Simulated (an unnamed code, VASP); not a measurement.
# One calculation of MgGaC6N6, two programs

```
CELL_PARAMETERS angstrom
0.00000 5.47001 5.47001
5.47001 0.00000 5.47001
5.47001 5.47001 0.00000
ATOMIC_POSITIONS crystal
Mg 0.00000 0.00000 0.00000
Ga 0.50000 0.50000 0.50000
C 0.79207 0.20793 0.20793
C 0.20793 0.79207 0.20793
C 0.20793 0.20793 0.79207
C 0.20793 0.79207 0.79207
C 0.79207 0.20793 0.79207
C 0.79207 0.79207 0.20793
N 0.68556 0.31444 0.31444
N 0.31444 0.68556 0.31444
N 0.31444 0.31444 0.68556
N 0.31444 0.68556 0.68556
N 0.68556 0.31444 0.68556
N 0.68556 0.68556 0.31444
```

Alike in both runs: functional PBE; k mesh 4 × 4 × 4; occupations gaussian, width 0.1 eV; no spin polarisation.

The unnamed code relaxed the structure, and its values are those at the end. VASP's run is a single point on that final structure, the one shown.

|  | VASP | unnamed code |
| --- | --- | --- |
| version | VASP 6.6.1 | unnamed code |
| potentials or method | VASP PAW PBE potentials, release 64 (Mg, Ga_d, C, N) | scalar-relativistic, plane waves, PAW |
| plane-wave cutoff (eV) | 520 | 420 |
| valence electrons in the cell | 69 | 77 |

The unnamed code gave:

| Item | Value |
| --- | --- |
| gap on the k mesh at the Fermi level (eV) | none |
| pressure (GPa) | 0.1 |
| rms of the force components (eV/Å) | 0.018 |

Task: Estimate VASP's values.

Result: gap on the k mesh at the Fermi level (eV): none; pressure (GPa): 0.5; rms of the force components (eV/Å): 0.206.

A gap of «none» marks a metal or a gap that the smearing closes. One of these differences is far larger than is usual between the two programs; its cause wasn't traced. VASP's potentials hold 69 valence electrons a cell and the unnamed code's 77, so a difference there can come from the potentials and not from the codes.

Noted on VASP's run: the standard files for N, O and F lose accuracy on very short bonds.

Cost of the runs:

|  | unnamed code | VASP |
| --- | --- | --- |
| wall time | 72 s | not given |
| run on | 1 thread | 1 core |
| processor | Intel Xeon Platinum 8259CL (Skylake/Cascade Lake) | Intel Xeon 8259CL |
| launch command | `dft run input.yaml --threads 1 --pin off --max-ram 2560MiB --backend cpu --events-out ev --progress --plain --runs-dir out` | `mpirun -np 1 vasp_std > vasp.out` |

Each time is that of a single run on a host shared with other jobs, which can slow it. The unnamed code's time covers its whole relaxation, of 8 steps. The unnamed code was a development build.
